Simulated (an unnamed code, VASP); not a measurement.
# GaSb: VASP beside the unnamed code

The input INCAR:

```
PREC = Accurate
ENCUT = 520
EDIFF = 1E-6
ISMEAR = 0
SIGMA = 0.15
LREAL = F
LASPH = T
NELM = 60
ALGO = Fast
ISIF = 2
LWAVE = F
LCHARG = F
GGA = PS
NBANDS = 16
```

KPOINTS

```
regular mesh
0
Gamma
  18 18 18
```

The input POSCAR:

```
GaSb
1.0
    0.0000000000      3.5139562121      3.0556140975
    3.0556140975      0.0000000000      3.0556140975
    3.0556140975      3.5139562121      0.0000000000
Ga Sb
1 1
Direct
    0.0000000000      0.0000000000      0.0000000000
    0.7500000000      0.7500000000      0.7500000000
```

Input for the unnamed code:

```yaml
crystal:
  lattice:
    - [0.0, 3.5139562121, 3.0556140975]
    - [3.0556140975, 0.0, 3.0556140975]
    - [3.0556140975, 3.5139562121, 0.0]
  atoms:
    - { symbol: Ga, position: [0.0, 0.0, 0.0] }
    - { symbol: Sb, position: [0.75, 0.75, 0.75] }
basis:
  ecutwfc: 420
kpoints:
  mp_grid: { grid: [18, 18, 18] }
hamiltonian:
  xc: pbesol
scf:
  occupations: { method: gaussian, width: 0.15 }
output:
  forces: true
  stress: true
  eigenvalues: true
```

Change from the starting cell: strain +0.1500 x Voigt [0, 1, 0, 0, 0, 0], atoms carried along.

Alike in both runs: task single point; functional PBEsol; k mesh 18 × 18 × 18; occupations gaussian, width 0.15 eV; no spin polarisation.

|  | VASP | unnamed code |
| --- | --- | --- |
| version | VASP 6.6.1 | unnamed code |
| potentials or method | VASP PAW PBE potentials, release 64 (Ga_d, Sb) | scalar-relativistic, plane waves, PAW |
| plane-wave cutoff (eV) | 520 | 420 |
| valence electrons in the cell | 18 | 28 |

The unnamed code gave:

* gap on the k mesh at the Fermi level (eV): none
* pressure (GPa): -5.1
* traceless stress, the component that is largest in VASP (GPa): -4.23

Which values does VASP return?

gap on the k mesh at the Fermi level (eV): none; pressure (GPa): -5.0; traceless stress, the component that is largest in VASP (GPa): -4.23.

VASP's potentials were made for PBE, not for PBEsol. A gap of «none» marks a metal or a gap that the smearing closes. VASP's potentials hold 18 valence electrons a cell and the unnamed code's 28, so a difference there can come from the potentials and not from the codes.

Spin-orbit coupling is off throughout.

Time and hardware:

|  | VASP | unnamed code |
| --- | --- | --- |
| wall time | not given | 55 s |
| run on | 1 core | 1 thread |
| processor | virtual AMD Turin | Arm Neoverse V1 |
| launch command | `mpirun -np 1 vasp_std > vasp.out` | `dft run input.yaml --threads 1 --pin off --max-ram 2560MiB --backend cpu --events-out ev --progress --plain --runs-dir out` |

Each time is that of a single run on a shared host, so it is rough. A run may also have computed things that aren't shown. The unnamed code was a development build.
